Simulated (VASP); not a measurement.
Set up this calculation in VASP 6.6.1, as the native input.

* Task: single point
* Functional: PBE
* Potentials or basis: VASP PAW PBE potentials, release 64 (Re, P)
* Cutoff: 600 eV
* k mesh: 12 × 12 × 12
* Occupations: gaussian, width 0.05 eV
* Spin: non-collinear spin, zero start, spin-orbit coupling
* Starting moments: [[0.0, 0.0, 0.0], [0.0, 0.0, 0.0]] μB
* Dipole correction: no
* Further INCAR settings: ALGO = Normal; EDIFF = 1e-06; NBANDS = 24

The structure of ReP lies in POSCAR:

```
ReP
1.0
    0.0000000000      2.4579799456      2.4579799456
    2.4579799456      0.0000000000      2.4579799456
    2.4579799456      2.4579799456      0.0000000000
Re P
1 1
Direct
    0.5000000000      0.5000000000      0.5000000000
    0.0000000000      0.0000000000      0.0000000000
```

The input as run:

INCAR

```
SYSTEM = ReP
PREC = Accurate
ENCUT = 600
EDIFF = 1E-6
ISMEAR = 0
SIGMA = 0.05
LREAL = .False.
LASPH = .True.
NELM = 200
ALGO = Normal
ISIF = 2
LWAVE = .False.
LCHARG = .False.
LNONCOLLINEAR = .True.
MAGMOM = 0 0 0 0 0 0
LORBIT = 11
LSORBIT = .True.
GGA_COMPAT = .False.
LORBMOM = .True.
LMAXMIX = 4
GGA = PE
NBANDS = 24
```

KPOINTS

```
Automatic mesh
0
Gamma
  12 12 12
  0 0 0
```

Potentials or basis: VASP PAW PBE potentials, release 64 (Re, P).

Run with:

```bash
$ cat potpaw_PBE.64/Re/POTCAR potpaw_PBE.64/P/POTCAR > POTCAR
$ mpirun -np 1 vasp_ncl > vasp.out
```

Results of the run:

| Quantity | Value |
| --- | --- |
| Pressure | 2.3 GPa |
| Net moment | 0.00 μB per cell |
| Valence electrons inside the program's atomic spheres | Re 5.97; P 2.49 |

It took 4.7 min on 1 thread of Intel Xeon 8259CL, with other jobs on the host, peak memory 0.3 GiB.
